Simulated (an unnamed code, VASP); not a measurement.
# BaLiF3: VASP beside the unnamed code

```
Ba Li F
1.0
     3.98858    0.00000    0.00000
     0.00000    3.98858    0.00000
     0.00000    0.00000    3.92875
Ba Li F
1 1 3
Direct
  0.00000 0.00000 0.00000
  0.50000 0.50000 0.50000
  0.00000 0.50000 0.50000
  0.50000 0.50000 0.00000
  0.50000 0.00000 0.50000
```

Change from the starting cell: strain +0.000 along x and y, -0.015 along z, atoms carried along.

Alike in both runs: task single point; functional LDA; k mesh 6 × 6 × 6; occupations gaussian, width 0.05 eV; no spin polarisation.

|  | VASP | unnamed code |
| --- | --- | --- |
| version | VASP 6.6.1 | unnamed code |
| potentials or method | VASP PAW LDA potentials, release 64 (Ba_sv, Li_sv, F_h) | scalar-relativistic, plane waves, PAW |
| plane-wave cutoff (eV) | 1350 | 420 |
| valence electrons in the cell | 34 | 34 |

VASP gave:

| Quantity | Value |
| --- | --- |
| gap on the k mesh at the Fermi level (eV) | 6.42 |
| least direct gap on the mesh (eV) | 6.42 |
| pressure (GPa) | -4.2 |
| traceless stress, the component that is largest in VASP (GPa) | 0.95 |

Problem. Which values does the unnamed code return?

Solution. gap on the k mesh at the Fermi level (eV): 6.51; least direct gap on the mesh (eV): 6.51; pressure (GPa): -5.0; traceless stress, the component that is largest in VASP (GPa): 0.83.

LDA's correlation is that of Perdew and Zunger in VASP and of Perdew and Wang (1992) in the unnamed code.

Neither program's run includes spin-orbit coupling.
